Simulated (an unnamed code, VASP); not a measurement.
ScTeAs3 in VASP and in the unnamed code

```
Sc Te As
1.0
     5.12302    0.00000    0.00000
     0.00000    5.12302    0.00000
     0.00000    0.00000    5.12302
Sc Te As
1 1 3
Direct
  0.00000 0.00000 0.00000
  0.50000 0.50000 0.50000
  0.50000 0.00000 0.00000
  0.00000 0.00000 0.50000
  0.00000 0.50000 0.00000
```

Change from the starting cell: species swapped into the CsTlCl3 type (Fm-3m, No. 225).

Alike in both runs: task relaxation of cell and atoms; functional PBE; k mesh 8 × 8 × 8; occupations gaussian, width 0.1 eV; no spin polarisation.

```csv
,VASP,unnamed code
version,VASP 6.6.1,unnamed code
potentials or method,"VASP PAW PBE potentials, release 64 (Sc_sv, Te, As)","scalar-relativistic, plane waves, PAW"
plane-wave cutoff (eV),600,420
valence electrons in the cell,32,72
```

|  | VASP | unnamed code | unnamed code less VASP |
| --- | --- | --- | --- |
| gap on the k mesh at the Fermi level, each at its own relaxed structure (eV) | none | none | - |
| relaxed volume (Å³/atom) | 26.89 | 26.86 | -0.030 |
| relaxed length of the cell vector where the two differ most in proportion (Å) | 5.123 | 5.121 | -0.0019 |

A gap of «none» marks a metal or a gap that the smearing closes. VASP's potentials hold 32 valence electrons a cell and the unnamed code's 72, so a difference there can come from the potentials and not from the codes.

Neither program's run includes spin-orbit coupling. Noted on VASP's run: the relaxation stopped at its first step, so nothing moved.

Cost of the runs:

- unnamed code: 73 s of wall time on 1 thread of an Intel Xeon at 2.5 GHz (Skylake/Cascade Lake), started by `dft run input.yaml --threads 1 --pin off --max-ram 2560MiB --backend cpu --events-out ev --progress --plain --runs-dir out`.

Each time is that of a single run on a host shared with other jobs, which can slow it. The unnamed code's time covers its whole relaxation, of 3 steps. The unnamed code was a development build.
